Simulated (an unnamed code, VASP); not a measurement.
# Fe in VASP and in the unnamed code

INCAR

```
SYSTEM = Fe
ALGO     = Normal         ! electronic algorithm
EDIFF    = 1E-6           ! SCF threshold, eV
EDIFFG   = -0.02          ! ionic threshold
ENCUT    = 520            ! plane-wave cutoff, eV
GGA      = PE             ! functional
IBRION   = 2              ! ionic algorithm
ISIF     = 2              ! what is computed and relaxed
ISMEAR   = 1              ! smearing method
ISPIN    = 2              ! spin polarisation
KPAR     = 4            
LASPH    = .TRUE.         ! aspherical terms in the spheres
LCHARG   = .FALSE.        ! write CHGCAR
LDAU     = .TRUE.         ! DFT+U
LDAUJ    = 0            
LDAUL    = 2              ! shell
LDAUPRINT= 1            
LDAUTYPE = 2            
LDAUU    = 6.2            ! U, eV
LMAXMIX  = 4              ! l up to which the mixer works
LORBIT   = 11             ! projections on sites
LREAL    = .FALSE.        ! projectors in reciprocal space
LWAVE    = .FALSE.        ! write WAVECAR
MAGMOM   = -1.17          ! initial moments
NELM     = 150            ! most SCF steps
NSW      = 80             ! ionic steps
PREC     = Accurate       ! precision mode
SIGMA    = 0.2            ! smearing width, eV
```

The input KPOINTS:

```
k-points
0
G
  13 13 13
  0 0 0
```

POSCAR

```
Fe
1.0
    2.4900254000      0.0000000000      0.0000000000
   -0.7801380910      2.3663768432      0.0000000000
   -0.8632580853     -1.1747585387      2.0397237108
Fe
1
Direct
    0.5000000000      0.0000000000      0.0000000000
```

Contents of input.yaml:

```yaml
crystal:
  lattice:
    - [2.4900254, 0.0, 0.0]
    - [-0.780138091, 2.3663768432, 0.0]
    - [-0.8632580853, -1.1747585387, 2.0397237108]
  atoms:
    - { symbol: Fe, position: [0.5, 0.0, 0.0], spin: -1.17 }
kpoints:
  mp_grid: { grid: [13, 13, 13] }
scf:
  occupations: { method: methfessel_paxton, width: 0.2 }
hamiltonian:
  xc: pbe
  pseudopotentials: { kind: all_electron, lapw: { basis_error: 0.001 } }
  hubbard:
    sites: [{ species: Fe, l: d, u_eff: 6.2 }]
    double_counting: fll
    projectors: ortho-atomic
magnetization:
  spin_polarized: true
output:
  forces: true
  stress: true
relax:
  f_tol: 0.02
  max_steps: 60
```

Change from the starting cell: cell strained at random at fixed volume.

Alike in both runs: task relaxation of the atoms; functional PBE; k mesh 13 × 13 × 13; occupations methfessel-paxton of order 1, width 0.2 eV; collinear spin; Hubbard terms Fe d U = 6.2 eV.

```csv
,VASP,unnamed code
version,VASP 6.6.1,unnamed code
potentials or method,"VASP PAW PBE potentials, release 64 (Fe), cutoff 520 eV","all-electron LAPW, scalar-relativistic"
```

```tsv
	VASP	unnamed code	unnamed code less VASP
net moment per atom (μB)	2.97	2.96	-0.014
size of the moment on the site where the two differ most (μB)	3.14	2.87	-0.262
```

Site moments also hang on the region over which each program counts them. The programs project onto different local orbitals, so the same U acts differently, and such runs can settle in different states. The unnamed code ran all-electron here, and VASP with PAW potentials.

Noted on VASP's run: the relaxation stopped at its first step, so nothing moved. Noted on the unnamed code's run: the magnetic state may not be the lowest; U is the effective U less J, on atomic orbitals that reach past the spheres.

Time and hardware:

|  | VASP | unnamed code |
| --- | --- | --- |
| wall time | not given | 26 min |
| run on | 4 cores (one MPI rank each) | 2 threads |
| processor | Intel Xeon 6975P-C (Granite Rapids) | Arm Neoverse N1 |
| launch command | `mpirun -np 4 vasp_std > vasp.out` | `dft run input.yaml --threads 2 --pin off --max-ram 6144MiB --backend cpu --events-out ev --progress --plain --runs-dir out` |

Each time is that of a single run on a shared host, so it is rough. The unnamed code's time covers its whole relaxation, of 2 steps. The unnamed code was a development build.
